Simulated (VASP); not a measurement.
# CsH5 (P-6m2) in VASP: a series of runs

CsH5 is run at these levels: PBE; tasks: single point, relaxation of cell and atoms.

Everything below comes from runs of VASP 6.6.1. Logs are shortened: lines on timing, memory, paths and dates and some standing lists are left out, and cuts for length are marked.

## (1) The cell of the first run

The structure is hexagonal, space group P-6m2 (No. 187). Conventional cell: a = 4.480 Å, b = 4.480 Å, c = 4.603 Å, α = 90.00°, β = 90.00°, γ = 120.00°. Within 3.4 Å of Cs (site symmetry -6m2) lie 15 H at 2.59 to 3.29 Å. H (site symmetry mm2) has 2 H at 1.02 Å within 1.4 Å. Within 2.6 Å of H (site symmetry -6m2) lie 3 H at 2.00 Å. H (site symmetry -6m2) has 6 H at 2.38 Å and 3 Cs at 2.59 Å within 3.1 Å.

## (2) Single point, PBE

INCAR

```
SYSTEM = CsH5
PREC = Accurate ; ENCUT = 520
EDIFF = 1E-6 ; ISMEAR = 0
SIGMA = 0.1 ; LREAL = .FALSE.
LASPH = .TRUE. ; NELM = 60
ALGO = Normal ; ISIF = 2
LWAVE = .FALSE. ; LCHARG = .FALSE.
GGA = PE ; NBANDS = 16
```

KPOINTS

```
Automatic mesh
0
G
  6 6 4
  0 0 0
```

POSCAR

```
CsH5
1.0
    4.4802746000      0.0000000000      0.0000000000
   -2.2401373000      3.8800316200      0.0000000000
    0.0000000000      0.0000000000      4.6029882900
Cs H
1 5
Direct
    0.3333333300      0.6666666700      0.0000000000
    0.7424639900      0.2575360100      0.5000000000
    0.7424639900      0.4849279900      0.5000000000
    0.5150720100      0.2575360100      0.5000000000
    0.0000000000      0.0000000000      0.5000000000
    0.6666666700      0.3333333300      0.0000000000
```

Potentials or basis: VASP PAW PBE potentials, release 64 (Cs_sv, H).

The run is started by

```
$ cat potpaw_PBE.64/Cs_sv/POTCAR potpaw_PBE.64/H/POTCAR > POTCAR
$ mpirun -np 1 vasp_std > vasp.out
```

OUTCAR:

```text
SYSTEM = CsH5
   PREC = Accurate
   ENCUT = 520
   EDIFF = 1E-6
   ISMEAR = 0
   LREAL = .FALSE.
   LASPH = .TRUE.
   NELM = 60
   ISIF = 2
   GGA = PE

 ion  position               nearest neighbor table
   1  0.333  0.667  0.000-
   2  0.742  0.258  0.500-
   3  0.742  0.485  0.500-
   4  0.515  0.258  0.500-
   5  0.000  0.000  0.500-
   6  0.667  0.333  0.000-

  LATTYP: Found a hexagonal cell.
 ALAT       =     4.4802746000
 C/A-ratio  =     1.0273897698

  Lattice vectors:

 A1 = (   4.4802746000,   0.0000000000,   0.0000000000)
 A2 = (  -2.2401373000,   3.8800316200,   0.0000000000)
 A3 = (   0.0000000000,   0.0000000000,   4.6029882900)

Analysis of symmetry for initial positions (statically):
=====================================================================
 Subroutine PRICEL returns:
 Original cell was already a primitive cell.

 Routine SETGRP: Setting up the symmetry group for a
 hexagonal supercell.

 Subroutine GETGRP returns: Found 12 space group operations
 (whereof 12 operations were pure point group operations)
 out of a pool of 24 trial point group operations.

The static configuration has the point symmetry D_3h.

Analysis of symmetry for dynamics (positions and initial velocities):
=====================================================================
 Subroutine PRICEL returns:
 Original cell was already a primitive cell.

 Routine SETGRP: Setting up the symmetry group for a
 hexagonal supercell.

 Subroutine GETGRP returns: Found 12 space group operations
 (whereof 12 operations were pure point group operations)
 out of a pool of 24 trial point group operations.

The dynamic configuration has the point symmetry D_3h.

 Subroutine INISYM returns: Found 12 space group operations
 (whereof 12 operations are pure point group operations),
 and found     1 'primitive' translations

----------------------------------------------------------------------------------------

                                     Primitive cell

  volume of cell :      80.0165

  direct lattice vectors                    reciprocal lattice vectors
     4.480274600  0.000000000  0.000000000     0.223200605  0.128864929  0.000000000
    -2.240137300  3.880031620  0.000000000     0.000000000  0.257729858  0.000000000
     0.000000000  0.000000000  4.602988290     0.000000000  0.000000000  0.217250172

  length of vectors
     4.480274600  4.480274600  4.602988290     0.257729858  0.257729858  0.217250172

  position of ions in fractional coordinates (direct lattice)
     0.333333330  0.666666670  0.000000000
     0.742463990  0.257536010  0.500000000
     0.742463990  0.484927990  0.500000000
     0.515072010  0.257536010  0.500000000
     0.000000000  0.000000000  0.500000000
     0.666666670  0.333333330  0.000000000

  ion indices of the primitive-cell ions
   primitive index   ion index
                 1           1
                 2           2
                 3           3
                 4           4
                 5           5
                 6           6

----------------------------------------------------------------------------------------

 KPOINTS: Automatic mesh

Automatic generation of k-mesh.
 Grid dimensions read from file:
 generate k-points for:    6    6    4

 Generating k-lattice:

  Cartesian coordinates                     Fractional coordinates (reciprocal lattice)
     0.037200101  0.021477488  0.000000000     0.166666667  0.000000000  0.000000000
     0.000000000  0.042954976  0.000000000     0.000000000  0.166666667  0.000000000
     0.000000000  0.000000000  0.054312543     0.000000000  0.000000000  0.250000000

  Length of vectors
     0.042954976  0.042954976  0.054312543

  Shift w.r.t. Gamma in fractional coordinates (k-lattice)
     0.000000000  0.000000000  0.000000000

 Subroutine IBZKPT returns following result:
 ===========================================

 Found     21 irreducible k-points:

 Following reciprocal coordinates:
            Coordinates               Weight
  0.000000  0.000000  0.000000      1.000000
  0.166667  0.000000  0.000000      6.000000
  0.333333  0.000000  0.000000      6.000000
  0.500000  0.000000  0.000000      3.000000
  0.166667  0.166667  0.000000      6.000000
  0.333333  0.166667  0.000000     12.000000
[... 13 lines left out ...]
  0.333333  0.166667  0.500000     12.000000
  0.333333  0.333333  0.500000      2.000000
   k-points           NKPTS =     21   k-points in BZ     NKDIM =     21   number of bands    NBANDS=     16
   number of dos      NEDOS =    301   number of ions     NIONS =      6
   total plane-waves  NPLWV =  46656
   dimension x,y,z NGX =    36 NGY =   36 NGZ =   36
   dimension x,y,z NGXF=    72 NGYF=   72 NGZF=   72
   ions per type =               1   5
   NGX,Y,Z   is equivalent  to a cutoff of  13.36, 13.36, 13.00 a.u.
   NGXF,Y,Z  is equivalent  to a cutoff of  26.72, 26.72, 26.00 a.u.
 SYSTEM =  CsH5
   PREC   = accura    normal or accurate (medium, high low for compatibility)
   ISTART =      0    job   : 0-new  1-cont  2-samecut
   ICHARG =      2    charge: 1-file 2-atom 10-const
   ISPIN  =      1    spin polarized calculation?
   LNONCOLLINEAR =      F non collinear calculations
   LSORBIT =      F    spin-orbit coupling
   LASPH  =      T    aspherical Exc in radial PAW
   ENCUT  =  520.0 eV  38.22 Ry    6.18 a.u.   8.33  8.33  8.56*2*pi/ulx,y,z
   NELM   =     60;   NELMIN=  2; NELMDL= -5     # of ELM steps
   EDIFF  = 0.1E-05   stopping-criterion for ELM
   LREAL  =      F    real-space projection
   EDIFFG = 0.1E-04   stopping-criterion for IOM
   NSW    =      0    number of steps for IOM
   IBRION =     -1    ionic relax: 0-MD 1-quasi-New 2-CG
   NFREE  =      0    steps in history (QN), initial steepest desc. (CG)
   ISIF   =      2    stress and relaxation
   ISYM   =      2    0-nonsym 1-usesym 2-fastsym
   POTIM  = 0.5000    time-step for ionic-motion
   TEBEG  =    0.0;   TEEND  =   0.0 temperature during run
   PSTRESS=    0.0 pullay stress
   NELECT =      14.0000    total number of electrons
   NUPDOWN=      -1.0000    fix difference up-down
   EMIN   =  10.00;   EMAX   =-10.00  energy-range for DOS
   EFERMI =   0.00;   METHOD = LEGACY
   ISMEAR =     0;   SIGMA  =   0.10  broadening in eV -4-tet -1-fermi 0-gaus
   EFERMI_NEDOS =   21; number of points for ismear=-14 and -15
   IALGO  =     38    algorithm
   IMIX   =      4    mixing-type and parameters
     AMIX     =   0.40;   BMIX     =  1.00
     AMIX_MAG =   1.60;   BMIX_MAG =  1.00
  volume/ion in A,a.u.               =      13.34        90.00
  Fermi-wavevector in a.u.,A,eV,Ry     =   0.915639  1.730307 11.407052  0.838395
  Thomas-Fermi vector in A             =   2.040403
   LORBIT       =      0    0 simple, 1 ext, 2 COOP (PROOUT), +10 PAW based schemes
   GGA     = PE    functional components
   LHFCALC =     F    Hartree Fock is set to
   AEXX    =    0.0000 exact exchange contribution
   IVDW    =     0    specifies the selected vdW correction
   LEPSILON=     F    determine dielectric tensor
   LRPA    =     F    only Hartree local field effects (RPA)
 non-spin polarized calculation
 Gauss-broadening in eV      SIGMA  =   0.10
  energy-cutoff  :      520.00
  volume of cell :       80.02
 maximum number of plane-waves:      2177
 NGX is ok and might be reduce to    36
   NGX = 17   NGY = 17   NGZ = 17

 number of electron      14.0000001 magnetization

 Free energy of the ion-electron system (eV)
  ---------------------------------------------------
  ext. energy  EPLUGINS =         0.00000000
  ---------------------------------------------------
  free energy    TOTEN  =       -13.62725629 eV

  energy without entropy =      -13.62591981  energy(sigma->0) =      -13.62658805

 E-fermi :   0.7987     XC(G=0):  -7.8850

 val. band max:        0.6610391303   @ k =   0.5000   0.0000   0.0000
 cond. band min:       0.8650256157   @ k =   0.3333   0.3333   0.0000
 fundamental gap:      0.2039864854
 Fermi energy:         0.7986667786

 k-point     1 :       0.0000    0.0000    0.0000
  band No.  band energies     occupation
      1     -20.5784      2.00000
      2     -10.9961      2.00000
      3      -7.5611      2.00000
      4      -7.0772      2.00000
      5      -7.0772      2.00000
      6      -1.3094      2.00000
[... 8 lines left out ...]
     15       8.1604      0.00000
     16       8.3662      0.00000

 k-point     2 :       0.1667    0.0000    0.0000
  band No.  band energies     occupation
      1     -20.5603      2.00000
      2     -10.9906      2.00000
      3      -7.5327      2.00000
      4      -7.2555      2.00000
      5      -7.1246      2.00000
      6      -1.6989      2.00000
[... 8 lines left out ...]
     15       8.7782      0.00000
     16       9.1053      0.00000

 k-point     3 :       0.3333    0.0000    0.0000
  band No.  band energies     occupation
      1     -20.5238      2.00000
      2     -10.9832      2.00000
      3      -7.5724      2.00000
      4      -7.4747      2.00000
      5      -7.2163      2.00000
      6      -2.2942      2.00000
[... 8 lines left out ...]
     15       8.6778      0.00000
     16      10.3093      0.00000

 k-point     4 :       0.5000    0.0000    0.0000
  band No.  band energies     occupation
      1     -20.5054      2.00000
      2     -10.9814      2.00000
      3      -7.7148      2.00000
      4      -7.4451      2.00000
      5      -7.2607      2.00000
      6      -2.5212      2.00000
[... 8 lines left out ...]
     15       8.9615      0.00000
     16       9.9824      0.00000

 k-point     5 :       0.1667    0.1667    0.0000
  band No.  band energies     occupation
      1     -20.5330      2.00000
      2     -10.9833      2.00000
      3      -7.4894      2.00000
      4      -7.4661      2.00000
      5      -7.2374      2.00000
      6      -2.1024      2.00000
[... 8 lines left out ...]
     15       9.8050      0.00000
     16      10.0742      0.00000

 k-point     6 :       0.3333    0.1667    0.0000
  band No.  band energies     occupation
      1     -20.5054      2.00000
      2     -10.9756      2.00000
      3      -7.6606      2.00000
      4      -7.4452      2.00000
      5      -7.3567      2.00000
      6      -2.3536      2.00000
[... 8 lines left out ...]
     15       9.7019      0.00000
     16      10.0881      0.00000
[... 210 lines left out ...]
 k-point    18 :       0.5000    0.0000    0.5000
  band No.  band energies     occupation
      1     -20.4805      2.00000
      2     -10.8446      2.00000
      3      -7.9166      2.00000
      4      -7.8586      2.00000
      5      -7.1891      2.00000
      6      -2.4248      2.00000
[... 8 lines left out ...]
     15       9.2549      0.00000
     16      10.0049      0.00000

 k-point    19 :       0.1667    0.1667    0.5000
  band No.  band energies     occupation
      1     -20.5055      2.00000
      2     -10.9861      2.00000
      3      -7.7271      2.00000
      4      -7.5821      2.00000
      5      -7.1774      2.00000
      6      -1.9264      2.00000
[... 8 lines left out ...]
     15       8.4135      0.00000
     16      10.2618      0.00000

 k-point    20 :       0.3333    0.1667    0.5000
  band No.  band energies     occupation
      1     -20.4805      2.00000
      2     -10.8469      2.00000
      3      -7.8457      2.00000
      4      -7.8249      2.00000
      5      -7.3088      2.00000
      6      -2.5165      2.00000
[... 8 lines left out ...]
     15       9.1709      0.00000
     16       9.6695      0.00000

 k-point    21 :       0.3333    0.3333    0.5000
  band No.  band energies     occupation
      1     -20.4722      2.00000
      2     -10.7994      2.00000
      3      -7.8749      2.00000
      4      -7.7785      2.00000
      5      -7.4973      2.00000
      6      -2.7675      2.00000
[... 8 lines left out ...]
     15       9.1941      0.00000
     16      10.6840      0.00000

------------------------ aborting loop because EDIFF is reached ----------------------------------------

  FORCE on cell =-STRESS in cart. coord.  units (eV):
  Direction    XX          YY          ZZ          XY          YZ          ZX
  --------------------------------------------------------------------------------------
  -------------------------------------------------------------------------------------
  Total       -0.7725014     -0.7725014      1.5502034     -0.0000000      0.0000000     -0.0000000
  in kB      -15.4678541    -15.4678541     31.0398428     -0.0000000      0.0000000     -0.0000000
  external PRESSURE =       0.0347115 kB  Pullay stress =       0.0000000 kB

 VOLUME and BASIS-vectors are now :
 -----------------------------------------------------------------------------
  energy-cutoff  :      520.00
  volume of cell :       80.02
      direct lattice vectors                 reciprocal lattice vectors
     4.480274600  0.000000000  0.000000000     0.223200605  0.128864929  0.000000000
    -2.240137300  3.880031620  0.000000000     0.000000000  0.257729858  0.000000000
     0.000000000  0.000000000  4.602988290     0.000000000  0.000000000  0.217250172

 POSITION                                       TOTAL-FORCE (eV/Angst)
 -----------------------------------------------------------------------------------
     -0.00000      2.58669      0.00000        -0.000000      0.000000     -0.000000
      2.74953      0.99925      2.30149        -0.679718      0.392435      0.000000
      2.24014      1.88154      2.30149        -0.000000     -0.784871     -0.000000
      1.73075      0.99925      2.30149         0.679718      0.392435      0.000000
      0.00000      0.00000      2.30149         0.000000      0.000000     -0.000000
      2.24014      1.29334      0.00000         0.000000      0.000000     -0.000000
 -----------------------------------------------------------------------------------
    total drift:                                0.000014     -0.000008      0.000000

  FREE ENERGIE OF THE ION-ELECTRON SYSTEM (eV)
  ---------------------------------------------------
  free  energy   TOTEN  =       -13.6272562872 eV

  energy  without entropy=      -13.6259198114  energy(sigma->0) =      -13.62658805
```

Wall time 12 s (1 thread of Intel Xeon 6975P-C (Granite Rapids), shared host); peak memory 0.2 GiB.

Results:

| Property | Result |
| --- | --- |
| Free energy | -13.6273 eV |
| Pressure | 0.0 GPa |
| Largest force | 0.785 eV/Å |
| Band gap on the k mesh | 0.20 eV, indirect (least direct gap 0.39 eV) |

Forces on the atoms (eV/Å):
```
Cs   0.000  0.000  0.000
H   -0.680  0.392  0.000
H    0.000 -0.785  0.000
H    0.680  0.392  0.000
H    0.000  0.000  0.000
H    0.000  0.000  0.000
```

Stress tensor (GPa, compression positive):
```
-1.55  0.00  0.00
 0.00 -1.55  0.00
 0.00  0.00  3.10
```

Levels at points of the mesh, in eV from the valence-band top:
```csv
k point,band 3,band 4,band 5,band 6,band 7,band 8,band 9,band 10,band 11,band 12
"(0.00, 0.00, 0.00)",-8.22,-7.74,-7.74,-1.97,-0.87,1.09,1.09,4.67,5.25,6.28
"(0.50, 0.00, 0.00)",-8.38,-8.11,-7.92,-3.18,0.00,1.16,1.88,3.57,5.64,6.36
"(0.00, 0.00, 0.50)",-8.20,-7.69,-7.69,-1.84,-1.36,1.36,1.36,5.11,5.11,5.37
"(0.50, 0.00, 0.50)",-8.58,-8.52,-7.85,-3.09,-0.75,0.56,3.26,4.40,5.81,7.73
```

Caveat: spin-orbit coupling is left out, which moves the levels of the heavy elements.

## (3) Single point, PBE

This run uses another cell than the first one, of 15.29 Å³/atom, 1.147 times its volume.

INCAR

```
  PREC = Accurate
  ENCUT = 520
  EDIFF = 1E-6
  ISMEAR = 0
  SIGMA = 0.1
  LREAL = False
  LASPH = True
  NELM = 100
  ALGO = Normal
  ISIF = 2
  LWAVE = False
  LCHARG = False
  GGA = PE
  NBANDS = 16
```

KPOINTS

```
Automatic mesh
0
Gamma
  6 6 4
```

POSCAR

```
CsH5
1.0
    4.4715323452      0.0000000000      0.0000000000
   -2.2357661726      3.8724606048      0.0000000000
    0.0000000000      0.0000000000      5.2981098222
Cs H
1 5
Direct
    0.3333333333      0.6666666667      0.0000000000
    0.7381692808      0.2618307192      0.5000000000
    0.7381692808      0.4763385617      0.5000000000
    0.5236614383      0.2618307192      0.5000000000
    0.0000000000      0.0000000000      0.5000000000
    0.6666666667      0.3333333333      0.0000000000
```

Potentials or basis: VASP PAW PBE potentials, release 64 (Cs_sv, H).

The run is started by

```
$ cat potpaw_PBE.64/Cs_sv/POTCAR potpaw_PBE.64/H/POTCAR > POTCAR
$ mpirun -np 1 vasp_std > vasp.out
```

Run time: 16 s. Hardware: 1 thread of Intel Xeon 6975P-C (Granite Rapids), shared host; peak memory 0.22 GiB.

It converged, with:

| Property | Result |
| --- | --- |
| Free energy | -13.7863 eV |
| Pressure | 0.0 GPa |
| Largest force | 0.003 eV/Å |
| Band gap on the k mesh | 0.12 eV, direct |

Forces on the atoms (eV/Å):
```
Cs   0.000  0.000  0.000
H   -0.003  0.002  0.000
H    0.000 -0.003  0.000
H    0.003  0.002  0.000
H    0.000  0.000  0.000
H    0.000  0.000  0.000
```

Stress tensor (GPa, compression positive):
```
-0.10  0.00  0.00
 0.00 -0.10  0.00
 0.00  0.00  0.24
```

Levels at points of the mesh, in eV from the valence-band top:
| k point | band 5 | band 6 | band 7 | band 8 | band 9 | band 10 |
| --- | --- | --- | --- | --- | --- | --- |
| (0.00, 0.00, 0.00) | -7.60 | -2.04 | -0.97 | 1.57 | 1.57 | 4.25 |
| (0.50, 0.00, 0.00) | -7.77 | -3.02 | -0.17 | 1.31 | 2.00 | 3.05 |
| (0.00, 0.00, 0.50) | -7.59 | -1.63 | -1.51 | 1.69 | 1.69 | 4.43 |
| (0.50, 0.00, 0.50) | -7.75 | -2.96 | -0.52 | 0.99 | 2.90 | 4.31 |

Caveat: spin-orbit coupling is left out, which moves the levels of the heavy elements. A k mesh can miss the band edges.

(Part 1 of 2 ends here.)
